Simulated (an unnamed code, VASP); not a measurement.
HfTeSe in VASP and in the unnamed code

The input POSCAR:

```
HfTeSe
1.0
    4.0092979006      0.0000000000      0.0000000000
   -2.0046489503      3.4721538333      0.0000000000
    0.0000000000      0.0000000000     31.0796454928
Hf Se Te
1 1 1
Direct
    0.0000000000      0.0000000000      0.2936674872
    0.3333333333      0.6666666667      0.3385048574
    0.6666666667      0.3333333333      0.2365634333
```

INCAR.step1

```
ALGO = Normal ; DIPOL = 0.5 0.5 0.290
EDIFF = 1E-5 ; ENCUT = 400
GGA = PE ; GGA_COMPAT = False
IDIPOL = 3 ; ISIF = 2
ISMEAR = 0 ; LASPH = True
LCHARG = False ; LDIPOL = True
LREAL = False ; LWAVE = True
NBANDS = 18 ; NELM = 120
NELMDL = -8 ; PREC = Accurate
SIGMA = 0.01
```

File INCAR.step2:

```
ALGO = Normal ; DIPOL = 0.5 0.5 0.290
EDIFF = 1E-6 ; ENCUT = 400
GGA = PE ; GGA_COMPAT = False
HFSCREEN = 0.2079 ; IDIPOL = 3
ISIF = 2 ; ISMEAR = 0
ISTART = 1 ; LASPH = True
LCHARG = False ; LDIPOL = True
LHFCALC = True ; LREAL = False
LWAVE = False ; NBANDS = 18
NELM = 120 ; PREC = Accurate
PRECFOCK = Normal ; SIGMA = 0.01
```

KPOINTS

```
k-points
0
Gamma
  6 6 1
```

Input for the unnamed code:

```yaml
crystal:
  lattice:
    - [4.0092979006, 0.0, 0.0]
    - [-2.0046489503, 3.4721538333, 0.0]
    - [0.0, 0.0, 31.0796454928]
  atoms:
    - { symbol: Hf, position: [0.0, 0.0, 0.2936674872] }
    - { symbol: Se, position: [0.3333333333, 0.6666666667, 0.3385048574] }
    - { symbol: Te, position: [0.6666666667, 0.3333333333, 0.2365634333] }
  periodic: [true, true, false]
kpoints:
  mp_grid: { grid: [6, 6, 1] }
  band_path:
    path:
      - [0.0, 0.0, 0.0]
      - [0.5, 0.0, 0.0]
      - [0.3333333333, 0.3333333333, 0.0]
      - [0.0, 0.5, 0.0]
    npoints: 1
hamiltonian:
  xc: hse06
scf:
  occupations: { method: fixed }
  n_extra_bands: 4
output:
  forces: true
  stress: true
  eigenvalues: true
  write_density: true
  write_potential: true
  elf: true
  volumetric_format: npy
```

Change from the starting cell: hydrostatic strain +3.0%.

Alike in both runs: task single point; functional HSE06; k mesh 6 × 6 × 1; no spin polarisation.

```csv
,VASP,unnamed code
version,VASP 6.6.1,unnamed code
potentials or method,"VASP PAW PBE potentials, release 64 (Hf_pv, Se, Te)","plane waves, PAW"
plane-wave cutoff (eV),400,420
occupations,"gaussian, width 0.01 eV",fixed
valence electrons in the cell,22,58
```

|  | VASP | unnamed code | unnamed code less VASP |
| --- | --- | --- | --- |
| gap on the k mesh at the Fermi level (eV) | 0.97 | 0.98 | +0.009 |
| rms of the force components (eV/Å) | 0.056 | 0.031 | -0.0246 |

Atom by atom the forces differ by 0.057 eV/Å (rms over components). VASP's potentials hold 22 valence electrons a cell and the unnamed code's 58, so a difference there can come from the potentials and not from the codes. The unnamed code's warnings: stress exchange threshold loose, stress scf threshold loose, xc potential rough in thin density.

Spin-orbit coupling is off throughout.

Time and hardware:

|  | VASP | unnamed code |
| --- | --- | --- |
| wall time | not given | 250 s |
| run on | 1 core | 4 threads |
| processor | AMD EPYC 9R45 (Zen 5) | Arm Neoverse V1 |
| launch command | `mpirun -np 1 vasp_std > vasp.out` | `dft run input.yaml --threads 4 --pin off --max-ram 5529MiB --backend cpu --events-out ev --progress --plain --runs-dir out` |

Each time is that of a single run on a host shared with other jobs, which can slow it. A run may also have computed things that aren't shown. The unnamed code was a development build.
